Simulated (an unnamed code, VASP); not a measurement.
## Ga2PN: VASP beside the unnamed code

```
Ga P N
1.0
     1.75426    1.01283    5.83517
    -1.75426    1.01283    5.83517
     0.00000   -2.02565    5.83517
Ga P N
2 1 1
Direct
  0.01089 0.01089 0.01089
  0.48692 0.48692 0.48692
  0.87674 0.87674 0.87674
  0.37545 0.37545 0.37545
```

Alike in both runs: functional PBEsol; k mesh 12 × 12 × 12; occupations fermi-dirac, width 0.15 eV; no spin polarisation.

The unnamed code relaxed the structure, and its values are those at the end. VASP's run is a single point on that final structure, the one shown.

```csv
,VASP,unnamed code
version,VASP 6.6.1,unnamed code
potentials or method,"VASP PAW PBE potentials, release 64 (Ga_d, P, N)","scalar-relativistic, plane waves, PAW"
plane-wave cutoff (eV),600,420
valence electrons in the cell,36,36
```

VASP gave:

| Quantity | Value |
| --- | --- |
| gap on the k mesh at the Fermi level (eV) | none |
| pressure (GPa) | -0.2 |
| rms of the force components (eV/Å) | 0.009 |

Task: Which values does the unnamed code return?

Result: gap on the k mesh at the Fermi level (eV): none; pressure (GPa): 0.0; rms of the force components (eV/Å): 0.000.

VASP's potentials were made for PBE, not for PBEsol. A gap of «none» marks a metal or a gap that the smearing closes.

Cost of the runs:

- unnamed code: 75 s of wall time on 4 threads of an Intel Xeon at 2.5 GHz (Skylake/Cascade Lake), started by `dft run input.yaml --threads 4 --pin off --max-ram 12288MiB --backend cpu --events-out ev --progress --plain --runs-dir out`.

Each run was timed once on a shared host, so it is rough. The unnamed code's time covers its whole relaxation, of 5 steps. The unnamed code was a development build.
